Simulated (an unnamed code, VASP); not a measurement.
# One calculation of Co, two programs

```
Co
1.0
     2.43717    0.00000    0.00000
    -1.21859    2.11065    0.00000
     0.00000    0.00000    7.97892
Co
4
Direct
  0.66667 0.33333 0.75000
  0.00000 0.00000 0.50000
  0.33333 0.66667 0.25000
  0.00000 0.00000 0.00000
```

Alike in both runs: task single point; functional r2SCAN; k mesh 12 × 12 × 4; occupations fermi-dirac, width 0.05 eV; collinear spin.

|  | VASP | unnamed code |
| --- | --- | --- |
| version | VASP 6.6.1 | unnamed code |
| potentials or method | VASP PAW PBE potentials, release 64 (Co) | unnamed-code PAW |
| plane-wave cutoff (eV) | 520 | 500 |
| valence electrons in the cell | 36 | 68 |

|  | VASP | unnamed code | unnamed code less VASP |
| --- | --- | --- | --- |
| gap on the k mesh at the Fermi level (eV) | none | none | - |
| pressure (GPa) | 10.1 | 10.1 | +0.05 |
| traceless stress, the component that is largest in VASP (GPa) | -0.86 | -0.83 | +0.030 |
| net moment per atom (μB) | 1.76 | 1.76 | +0.004 |
| size of the moment on the site where the two differ most (μB) | 1.81 | 1.90 | +0.081 |

VASP's potentials were made for PBE, not for r2SCAN. Site moments also hang on the region over which each program counts them. A gap of «none» marks a metal or a gap that the smearing closes. The functional is the same, so the differences come from potentials, cutoffs and numerics. VASP's potentials hold 36 valence electrons a cell and the unnamed code's 68, so a difference there can come from the potentials and not from the codes.

Noted on the unnamed code's run: the magnetic or orbital state may not be the lowest.

How long it took:

|  | VASP | unnamed code |
| --- | --- | --- |
| wall time | not given | 52 s |
| run on | 1 core | 2 threads |
| processor | virtual AMD Turin | Arm Neoverse N1 |
| launch command | `mpirun -np 1 vasp_std > vasp.out` | `dft run input.yaml --threads 2 --pin off --max-ram 5120MiB --backend cpu --events-out ev --progress --plain --runs-dir out` |

Each run was timed once on a host shared with other jobs, which can slow it. A time includes anything else that the run computed. The unnamed code was a development build. These times show the scale of the cost.
